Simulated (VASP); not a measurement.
# BiTe3: single point with HSE06

The system is BiTe3.

```
CELL_PARAMETERS angstrom
6.04127 0.00000 0.00000
0.00000 6.04127 0.00000
0.00000 0.00000 6.04127
ATOMIC_POSITIONS crystal
Bi 0.00000 0.00000 0.00000
Te 0.50000 0.00000 0.00000
Te 0.00000 0.00000 0.50000
Te 0.00000 0.50000 0.00000
```

```yaml
Program: VASP 6.6.1
Task: single point
Functional: HSE06
Potentials_or_basis: VASP PAW PBE potentials, release 64 (Bi_d, Te)
Cutoff: 520 eV
k_mesh: 4 × 4 × 4
Occupations: gaussian, width 0.05 eV
Spin: no spin polarisation
Dipole_correction: no
Grid_for_exact_exchange_PRECFOCK: Normal
Further_INCAR_settings: ALGO = Normal; EDIFF = 1e-06; NBANDS = 24
Share_of_exact_exchange: 0.25
Screening_parameter: 0.2079 1/Å
```

The pressure is -1.0 GPa and the band gap on the k mesh is zero (an odd number of electrons rules out a gap without spin polarisation).

Levels at points of the mesh, in eV from the Fermi level:
```
           k point  band 12  band 13  band 14  band 15  band 16  band 17  band 18  band 19  band 20  band 21
(0.00, 0.00, 0.00)    -4.58    -0.31    -0.31    -0.31    -0.21    -0.21    -0.21     4.84     5.76     5.76
(0.50, 0.00, 0.00)    -1.57    -0.80    -0.80    -0.50    -0.24    -0.24    -0.15     1.84     5.98     6.09
(0.50, 0.50, 0.00)    -1.14    -1.14    -0.78    -0.78    -0.65     0.37     0.78     1.47     1.47     6.30
(0.50, 0.50, 0.50)    -1.99    -0.62    -0.62     0.78     0.78     0.78     0.80     0.80     0.80     0.88
```

Wall time 39 min on 2 MPI ranks on Intel(R) Xeon(R) Platinum 8488C (Sapphire Rapids) (shared host), peak memory 0.49 GiB a rank.

Caveat: the PAW data sets were made with another functional, which shifts forces and pressure a little; spin-orbit coupling is left out, which moves the levels of the heavy elements; an odd number of electrons without spin polarisation forces a metal; a magnetic or distorted state may lie lower.
